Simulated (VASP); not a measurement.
# W (Fm-3m) in VASP: further runs

Runs on W. Level: LDA. Tasks: single point, relaxation of cell and atoms.

Everything below comes from runs of VASP 6.6.1. Logs are shortened: lines on timing, memory, paths and dates and some standing lists are left out, and cuts for length are marked.

### Step 1. The cell of the first run

The structure is cubic, space group Fm-3m (No. 225). The conventional cell has a = 3.974 Å, b = 3.974 Å, c = 3.974 Å, α = 90.00°, β = 90.00°, γ = 90.00°. Within 3.7 Å of W (site symmetry m-3m) lie 12 W at 2.81 Å.

This isn't the form of W at room conditions, which is bcc.

### Step 2. Single point, LDA

The input, INCAR:

```
PREC = Accurate
ENCUT = 500
EDIFF = 1E-6
ISMEAR = 0
SIGMA = 0.1
LREAL = F
LASPH = T
NELM = 120
ALGO = Normal
ISIF = 2
LWAVE = F
LCHARG = F
GGA = CA
NBANDS = 13
GGA_COMPAT = F
```

The input, KPOINTS:

```
regular mesh
0
Gamma
  14 14 14
```

The input, POSCAR:

```
W
1.0
    0.0000000000      1.9867736346      1.9867736346
    1.9867736346      0.0000000000      1.9867736346
    1.9867736346      1.9867736346      0.0000000000
W
1
Direct
    0.0000000000      0.0000000000      0.0000000000
```

Potentials or basis: VASP PAW LDA potentials, release 64 (W_sv).

On the command line:

```
cat potpaw_LDA.64/W_sv/POTCAR > POTCAR
mpirun -np 1 vasp_std > vasp.out
```

OUTCAR:

```text
PREC = Accurate
   ENCUT = 500
   EDIFF = 1E-6
   ISMEAR = 0
   LREAL = F
   LASPH = T
   NELM = 120
   ISIF = 2
   GGA = CA

 ion  position               nearest neighbor table
   1  0.000  0.000  0.000-

  LATTYP: Found a face centered cubic cell.
 ALAT       =     3.9735472692

  Lattice vectors:

 A1 = (   0.0000000000,   1.9867736346,   1.9867736346)
 A2 = (   1.9867736346,   0.0000000000,   1.9867736346)
 A3 = (   1.9867736346,   1.9867736346,   0.0000000000)

Analysis of symmetry for initial positions (statically):
=====================================================================
 Subroutine PRICEL returns:
 Original cell was already a primitive cell.

 Routine SETGRP: Setting up the symmetry group for a
 face centered cubic supercell.

 Subroutine GETGRP returns: Found 48 space group operations
 (whereof 48 operations were pure point group operations)
 out of a pool of 48 trial point group operations.

The static configuration has the point symmetry O_h .

Analysis of symmetry for dynamics (positions and initial velocities):
=====================================================================
 Subroutine PRICEL returns:
 Original cell was already a primitive cell.

 Routine SETGRP: Setting up the symmetry group for a
 face centered cubic supercell.

 Subroutine GETGRP returns: Found 48 space group operations
 (whereof 48 operations were pure point group operations)
 out of a pool of 48 trial point group operations.

The dynamic configuration has the point symmetry O_h .

 Subroutine INISYM returns: Found 48 space group operations
 (whereof 48 operations are pure point group operations),
 and found     1 'primitive' translations

----------------------------------------------------------------------------------------

                                     Primitive cell

  volume of cell :      15.6847

  direct lattice vectors                    reciprocal lattice vectors
     0.000000000  1.986773635  1.986773635    -0.251664302  0.251664302  0.251664302
     1.986773635  0.000000000  1.986773635     0.251664302 -0.251664302  0.251664302
     1.986773635  1.986773635  0.000000000     0.251664302  0.251664302 -0.251664302

  length of vectors
     2.809722219  2.809722219  2.809722219     0.435895358  0.435895358  0.435895358

  position of ions in fractional coordinates (direct lattice)
     0.000000000  0.000000000  0.000000000

  ion indices of the primitive-cell ions
   primitive index   ion index
                 1           1

----------------------------------------------------------------------------------------

 KPOINTS: regular mesh

Automatic generation of k-mesh.
 Grid dimensions read from file:
 generate k-points for:   14   14   14

 Generating k-lattice:

  Cartesian coordinates                     Fractional coordinates (reciprocal lattice)
    -0.017976022  0.017976022  0.017976022     0.071428571  0.000000000  0.000000000
     0.017976022 -0.017976022  0.017976022     0.000000000  0.071428571  0.000000000
     0.017976022  0.017976022 -0.017976022     0.000000000  0.000000000  0.071428571

  Length of vectors
     0.031135383  0.031135383  0.031135383

  Shift w.r.t. Gamma in fractional coordinates (k-lattice)
     0.000000000  0.000000000  0.000000000

 Subroutine IBZKPT returns following result:
 ===========================================

 Found    104 irreducible k-points:

 Following reciprocal coordinates:
            Coordinates               Weight
  0.000000  0.000000  0.000000      1.000000
  0.071429  0.000000  0.000000      8.000000
  0.142857  0.000000  0.000000      8.000000
  0.214286  0.000000  0.000000      8.000000
  0.285714  0.000000  0.000000      8.000000
  0.357143  0.000000  0.000000      8.000000
[... 16 lines left out ...]
  0.214286  0.142857  0.000000     24.000000
  0.285714  0.142857  0.000000     24.000000
 [... further k-points ...]
   k-points           NKPTS =    104   k-points in BZ     NKDIM =    104   number of bands    NBANDS=     13
   number of dos      NEDOS =    301   number of ions     NIONS =      1
   total plane-waves  NPLWV =   8000
   dimension x,y,z NGX =    20 NGY =   20 NGZ =   20
   dimension x,y,z NGXF=    40 NGYF=   40 NGZF=   40
   ions per type =               1
   NGX,Y,Z   is equivalent  to a cutoff of  11.83, 11.83, 11.83 a.u.
   NGXF,Y,Z  is equivalent  to a cutoff of  23.67, 23.67, 23.67 a.u.
 SYSTEM =  unknown system
   PREC   = accura    normal or accurate (medium, high low for compatibility)
   ISTART =      0    job   : 0-new  1-cont  2-samecut
   ICHARG =      2    charge: 1-file 2-atom 10-const
   ISPIN  =      1    spin polarized calculation?
   LNONCOLLINEAR =      F non collinear calculations
   LSORBIT =      F    spin-orbit coupling
   LASPH  =      T    aspherical Exc in radial PAW
   ENCUT  =  500.0 eV  36.75 Ry    6.06 a.u.   5.12  5.12  5.12*2*pi/ulx,y,z
   NELM   =    120;   NELMIN=  2; NELMDL= -5     # of ELM steps
   EDIFF  = 0.1E-05   stopping-criterion for ELM
   LREAL  =      F    real-space projection
   EDIFFG = 0.1E-04   stopping-criterion for IOM
   NSW    =      0    number of steps for IOM
   IBRION =     -1    ionic relax: 0-MD 1-quasi-New 2-CG
   NFREE  =      0    steps in history (QN), initial steepest desc. (CG)
   ISIF   =      2    stress and relaxation
   ISYM   =      2    0-nonsym 1-usesym 2-fastsym
   POTIM  = 0.5000    time-step for ionic-motion
   TEBEG  =    0.0;   TEEND  =   0.0 temperature during run
   PSTRESS=    0.0 pullay stress
   NELECT =      14.0000    total number of electrons
   NUPDOWN=      -1.0000    fix difference up-down
   EMIN   =  10.00;   EMAX   =-10.00  energy-range for DOS
   EFERMI =   0.00;   METHOD = LEGACY
   ISMEAR =     0;   SIGMA  =   0.10  broadening in eV -4-tet -1-fermi 0-gaus
   EFERMI_NEDOS =   21; number of points for ismear=-14 and -15
   IALGO  =     38    algorithm
   IMIX   =      4    mixing-type and parameters
     AMIX     =   0.40;   BMIX     =  1.00
     AMIX_MAG =   1.60;   BMIX_MAG =  1.00
  volume/ion in A,a.u.               =      15.68       105.85
  Fermi-wavevector in a.u.,A,eV,Ry     =   1.576253  2.978685 33.804654  2.484572
  Thomas-Fermi vector in A             =   2.677114
   LORBIT       =      0    0 simple, 1 ext, 2 COOP (PROOUT), +10 PAW based schemes
   GGA     = CA    functional components
   LHFCALC =     F    Hartree Fock is set to
   AEXX    =    0.0000 exact exchange contribution
   IVDW    =     0    specifies the selected vdW correction
   LEPSILON=     F    determine dielectric tensor
   LRPA    =     F    only Hartree local field effects (RPA)
 non-spin polarized calculation
 Gauss-broadening in eV      SIGMA  =   0.10
  energy-cutoff  :      500.00
  volume of cell :       15.68
 maximum number of plane-waves:       411
   NGX = 11   NGY = 11   NGZ = 11

 number of electron      13.9999996 magnetization

 Free energy of the ion-electron system (eV)
  ---------------------------------------------------
  ext. energy  EPLUGINS =         0.00000000
  ---------------------------------------------------
  free energy    TOTEN  =       -13.61400792 eV

  energy without entropy =      -13.60778480  energy(sigma->0) =      -13.61089636

 E-fermi :  10.9511     XC(G=0): -13.8781

 val. band max:       10.9229995085   @ k =  -0.1429   0.0714   0.0000
 cond. band min:      10.9591188504   @ k =   0.2143   0.1429   0.0714
 fundamental gap:      0.0361193419
 Fermi energy:        10.9510769593

 k-point     1 :       0.0000    0.0000    0.0000
  band No.  band energies     occupation
      1     -62.1549      2.00000
      2     -25.9672      2.00000
      3     -25.9672      2.00000
      4     -25.9672      2.00000
      5       1.8614      2.00000
      6      10.3479      2.00000
      7      10.3479      2.00000
      8      10.3479      2.00000
      9      13.6449      0.00000
     10      13.6449      0.00000
     11      23.9197      0.00000
     12      29.2975      0.00000
     13      29.2975      0.00000

 k-point     2 :       0.0714    0.0000    0.0000
  band No.  band energies     occupation
      1     -62.1483      2.00000
      2     -26.0398      2.00000
      3     -25.9763      2.00000
      4     -25.9763      2.00000
      5       2.0988      2.00000
      6      10.1681      2.00000
      7      10.4581      2.00000
      8      10.4581      2.00000
      9      13.5422      0.00000
     10      13.5422      0.00000
     11      24.3929      0.00000
     12      28.3668      0.00000
     13      29.7434      0.00000

 k-point     3 :       0.1429    0.0000    0.0000
  band No.  band energies     occupation
      1     -62.1297      2.00000
      2     -26.2398      2.00000
      3     -26.0017      2.00000
      4     -26.0017      2.00000
      5       2.7631      2.00000
      6       9.7549      2.00000
      7      10.7109      1.99932
      8      10.7109      1.99932
      9      13.3657      0.00000
     10      13.3657      0.00000
     11      25.4642      0.00000
     12      26.9957      0.00000
     13      31.0091      0.00000
[... 305 lines left out ...]
 k-point    23 :       0.2143    0.1429    0.0000
  band No.  band energies     occupation
      1     -62.1013      2.00000
      2     -26.4142      2.00000
      3     -26.1084      2.00000
      4     -26.0973      2.00000
      5       3.7916      2.00000
      6       8.8169      2.00000
      7      11.1540      0.00410
      8      11.4656      0.00000
      9      12.1486      0.00000
     10      14.2883      0.00000
     11      27.1981      0.00000
     12      27.8229      0.00000
     13      30.7032      0.00000

 k-point    24 :       0.2857    0.1429    0.0000
  band No.  band energies     occupation
      1     -62.0751      2.00000
      2     -26.6616      2.00000
      3     -26.1539      2.00000
      4     -26.1402      2.00000
      5       4.7023      2.00000
      6       8.5453      2.00000
      7      10.5392      2.00000
      8      11.5841      0.00000
      9      13.0535      0.00000
     10      14.7737      0.00000
     11      25.9798      0.00000
     12      29.1361      0.00000
     13      31.4990      0.00000

 [... further k-points ...]

------------------------ aborting loop because EDIFF is reached ----------------------------------------

  FORCE on cell =-STRESS in cart. coord.  units (eV):
  Direction    XX          YY          ZZ          XY          YZ          ZX
  --------------------------------------------------------------------------------------
  -------------------------------------------------------------------------------------
  Total        0.1796697      0.1796697      0.1796697      0.0000000     -0.0000000      0.0000000
  in kB       18.3531328     18.3531328     18.3531328      0.0000000     -0.0000000      0.0000000
  external PRESSURE =      18.3531328 kB  Pullay stress =       0.0000000 kB

 VOLUME and BASIS-vectors are now :
 -----------------------------------------------------------------------------
  energy-cutoff  :      500.00
  volume of cell :       15.68
      direct lattice vectors                 reciprocal lattice vectors
     0.000000000  1.986773635  1.986773635    -0.251664302  0.251664302  0.251664302
     1.986773635  0.000000000  1.986773635     0.251664302 -0.251664302  0.251664302
     1.986773635  1.986773635  0.000000000     0.251664302  0.251664302 -0.251664302

 POSITION                                       TOTAL-FORCE (eV/Angst)
 -----------------------------------------------------------------------------------
      0.00000      0.00000      0.00000         0.000000      0.000000      0.000000
 -----------------------------------------------------------------------------------
    total drift:                                0.000000     -0.000000     -0.000000

  FREE ENERGIE OF THE ION-ELECTRON SYSTEM (eV)
  ---------------------------------------------------
  free  energy   TOTEN  =       -13.6140079240 eV

  energy  without entropy=      -13.6077847960  energy(sigma->0) =      -13.61089636
```

Run time: 16 s. Hardware: 1 thread of AMD EPYC 7R13, shared host; peak memory 0.13 GiB.

What came out:

* Free energy: -13.6140 eV
* Pressure: 1.8 GPa
* Band gap on the k mesh: zero (bands 7 and 8 overlap by 4.11 eV)

Caveat: spin-orbit coupling is left out, which moves the levels of the heavy elements.

### Step 3. Single point, LDA

The input, INCAR:

```
PREC     = Accurate       # precision mode
ENCUT    = 500            # plane-wave cutoff, eV
EDIFF    = 1E-6           # SCF threshold, eV
ISMEAR   = -1             # smearing method
SIGMA    = 0.15           # smearing width, eV
LREAL    = F              # projectors in reciprocal space
LASPH    = T              # aspherical terms in the spheres
NELM     = 120            # most SCF steps
ALGO     = Normal         # electronic algorithm
ISIF     = 2              # what is computed and relaxed
LWAVE    = F              # write WAVECAR
LCHARG   = F              # write CHGCAR
NBANDS   = 13             # bands
GGA_COMPAT= F
```

The input, KPOINTS:

```
regular mesh
0
Gamma
  16 16 16
```

The input, POSCAR:

```
W
1.0
    0.0000000000      1.9870766498      1.9870766498
    1.9870766498      0.0000000000      1.9870766498
    1.9870766498      1.9870766498      0.0000000000
W
1
Direct
    0.0000000000      0.0000000000      0.0000000000
```

Potentials or basis: VASP PAW LDA potentials, release 64 (W_sv).

On the command line:

```
cat potpaw_LDA.64/W_sv/POTCAR > POTCAR
mpirun -np 1 vasp_std > vasp.out
```

Run time: 28 s. Hardware: 1 thread of AMD EPYC 7R13, shared host; peak memory 0.14 GiB.

The run converged. Its results:

| Quantity | Value |
| --- | --- |
| Free energy | -13.6539 eV |
| Pressure | 1.8 GPa |
| Band gap on the k mesh | zero (bands 7 and 8 overlap by 4.10 eV) |

Levels at points of the mesh, in eV from the Fermi level:
```tsv
k point	band 3	band 4	band 5	band 6	band 7	band 8	band 9	band 10	band 11	band 12
(0.00, 0.00, 0.00)	-36.98	-36.98	-9.15	-0.67	-0.67	-0.67	2.63	2.63	12.90	18.28
(0.50, 0.00, 0.00)	-37.16	-37.16	-5.84	-0.92	-0.92	0.91	5.30	5.30	10.96	12.55
(0.50, 0.50, 0.00)	-37.47	-37.47	-5.82	-4.83	3.44	5.25	6.11	6.11	12.18	12.18
```

Caveat: spin-orbit coupling is left out, which moves the levels of the heavy elements.

### Step 4. Relaxation of cell and atoms, LDA

This run uses another cell than the first one, of 15.90 Å³/atom.

The input, INCAR:

```
SYSTEM = W
PREC = Accurate
ENCUT = 500
EDIFF = 1E-7
ISMEAR = 0
SIGMA = 0.1
LREAL = .FALSE.
LASPH = .TRUE.
NELM = 120
ALGO = Normal
ISIF = 3
LWAVE = .FALSE.
LCHARG = .FALSE.
IBRION = 2
NSW = 100
EDIFFG = -0.002
GGA_COMPAT = .FALSE.
NELMIN = 4
```

The input, KPOINTS:

```
regular mesh
0
G
  14 14 14
  0 0 0
```

The input, POSCAR:

```
W
1.0
    0.0000000000      1.9958246225      1.9958246225
    1.9958246225      0.0000000000      1.9958246225
    1.9958246225      1.9958246225      0.0000000000
W
1
Direct
    0.0000000000      0.0000000000      0.0000000000
```

On the command line:

```
cat potpaw_LDA.64/W_sv/POTCAR > POTCAR
mpirun -np 1 vasp_std > vasp.out
```

Run time: 49 s. Hardware: 1 thread of AMD EPYC 7R13, shared host; peak memory 0.15 GiB.

Results (log left out):

- Free energy: -13.6147 eV
- Relaxed volume: 15.77 Å³/atom
- Relaxed cell: a = 2.815 Å, b = 2.815 Å, c = 2.815 Å, α = 60.00°, β = 60.00°, γ = 60.00°
- Space group after relaxing (to 0.1 Å): Fm-3m (No. 225)
- Energy gained by relaxing: 0.9 meV/atom
- Ionic steps: 4
- Pressure after relaxing: 0.0 GPa
- Band gap on the k mesh: zero (bands 7 and 8 overlap by 4.06 eV)

Step by step:
```
step  energy change (eV)  largest force (eV/Å)  pressure (GPa)  volume (Å³)
   1              0.0000                0.0000           -2.42        15.90
   2              0.0105                0.0000            8.93        15.35
   3             -0.0009                0.0000           -0.03        15.78
   4             -0.0009                0.0000            0.01        15.77
```

Final structure:
```
W
1.0
     0.00000    1.99058    1.99058
     1.99058    0.00000    1.99058
     1.99058    1.99058    0.00000
W
1
Direct
  0.00000 0.00000 0.00000
```

Levels at points of the mesh, in eV from the Fermi level:
| k point | band 3 | band 4 | band 5 | band 6 | band 7 | band 8 | band 9 | band 10 | band 11 |
| --- | --- | --- | --- | --- | --- | --- | --- | --- | --- |
| (0.00, 0.00, 0.00) | -36.94 | -36.94 | -9.06 | -0.60 | -0.60 | -0.60 | 2.67 | 2.67 | 12.96 |
| (0.50, 0.00, 0.00) | -37.11 | -37.11 | -5.75 | -0.85 | -0.85 | 0.96 | 5.33 | 5.33 | 10.94 |
| (0.50, 0.50, 0.00) | -37.42 | -37.42 | -5.72 | -4.73 | 3.47 | 5.27 | 6.12 | 6.12 | 12.20 |

Caveat: spin-orbit coupling is left out, which moves the levels of the heavy elements.

### Step 5. Relaxation of cell and atoms, LDA

The input, INCAR:

```
SYSTEM = W
PREC = Accurate
ENCUT = 500
EDIFF = 1E-7
ISMEAR = -1
SIGMA = 0.15
LREAL = .FALSE.
LASPH = .TRUE.
NELM = 120
ALGO = Normal
ISIF = 3
LWAVE = .FALSE.
LCHARG = .FALSE.
IBRION = 2
NSW = 80
EDIFFG = -0.001
GGA_COMPAT = .FALSE.
NELMIN = 4
```

The input, KPOINTS:

```
regular mesh
0
G
  16 16 16
  0 0 0
```

The input, POSCAR:

```
W
1.0
    0.0000000000      1.9867736346      1.9867736346
    1.9867736346      0.0000000000      1.9867736346
    1.9867736346      1.9867736346      0.0000000000
W
1
Direct
    0.0000000000      0.0000000000      0.0000000000
```

On the command line:

```
cat potpaw_LDA.64/W_sv/POTCAR > POTCAR
mpirun -np 1 vasp_std > vasp.out
```

It took 1.8 min on 1 thread of AMD EPYC 7R13, shared host; peak memory 0.14 GiB.

The run converged. Its results:

```
Free energy                           : -13.6544 eV
Relaxed volume                        : 15.78 Å³/atom
Relaxed cell                          : a = 2.816 Å, b = 2.816 Å, c = 2.816 Å, α = 60.00°, β = 60.00°, γ = 60.00°
Space group after relaxing (to 0.1 Å) : Fm-3m (No. 225)
Energy gained by relaxing             : 0.6 meV/atom
Ionic steps                           : 14
Pressure after relaxing               : 0.0 GPa
Band gap on the k mesh                : zero (bands 7 and 8 overlap by 4.06 eV)
```

Step by step:
| step | energy change (eV) | largest force (eV/Å) | pressure (GPa) | volume (Å³) |
| --- | --- | --- | --- | --- |
| 1 | 0.0000 | 0.0000 | 1.97 | 15.68 |
| 2 | 0.0063 | 0.0000 | -6.38 | 16.13 |
| 3 | -0.0006 | 0.0000 | -0.04 | 15.78 |
| 4 | -0.0006 | 0.0000 | 0.01 | 15.78 |
| 5 | -0.0006 | 0.0000 | 0.02 | 15.78 |
| 6 | -0.0006 | 0.0000 | 0.02 | 15.78 |
| 7 | -0.0006 | 0.0000 | 0.02 | 15.78 |
| 8 | -0.0006 | 0.0000 | 0.02 | 15.78 |
| 9 | -0.0006 | 0.0000 | 0.02 | 15.78 |
| 10 | -0.0006 | 0.0000 | 0.02 | 15.78 |
| 11 | -0.0006 | 0.0000 | 0.02 | 15.78 |
| 12 | -0.0006 | 0.0000 | 0.02 | 15.78 |
| 13 | -0.0006 | 0.0000 | 0.01 | 15.78 |
| 14 | -0.0006 | 0.0000 | 0.01 | 15.78 |

Final structure:
```
W
1.0
     0.00000    1.99092    1.99092
     1.99092    0.00000    1.99092
     1.99092    1.99092    0.00000
W
1
Cartesian
  0.0000 0.0000 0.0000
```

Levels at points of the mesh, in eV from the Fermi level:
```
           k point  band 4  band 5  band 6  band 7  band 8  band 9  band 10  band 11
(0.00, 0.00, 0.00)  -37.00   -9.13   -0.66   -0.66   -0.66    2.61     2.61    12.89
(0.50, 0.00, 0.00)  -37.17   -5.81   -0.91   -0.91    0.89    5.26     5.26    10.87
(0.50, 0.50, 0.00)  -37.48   -5.78   -4.79    3.40    5.21    6.06     6.06    12.13
```

Caveat: spin-orbit coupling is left out, which moves the levels of the heavy elements.

### Step 6. The runs side by side

```tsv
task	cell	k mesh	smearing	gap on the mesh (eV)	pressure (GPa)	relaxed volume (Å³/atom)
single point	a = 2.810 Å, angles 60.0°, 1 atom	14 × 14 × 14	gaussian 0.1 eV	none	1.8	-
single point	a = 2.810 Å, angles 60.0°, 1 atom	16 × 16 × 16	fermi-dirac 0.15 eV	none	1.8	-
relaxation of cell and atoms	relaxed from a = 2.823 Å, angles 60.0°, 1 atom	14 × 14 × 14	gaussian 0.1 eV	none	0.0	15.77
relaxation of cell and atoms	relaxed from a = 2.810 Å, angles 60.0°, 1 atom	16 × 16 × 16	fermi-dirac 0.15 eV	none	0.0	15.78
```

Alike in all rows: level LDA; potentials or basis VASP PAW LDA potentials, release 64 (W_sv); no spin polarisation; cutoff (eV) 500.

Caveats: spin-orbit coupling is left out, which moves the levels of the heavy elements.

Absolute energies hang on the potentials; compare differences alone.

The gap in the log of VASP goes by the Fermi energy; the results here count the filled bands.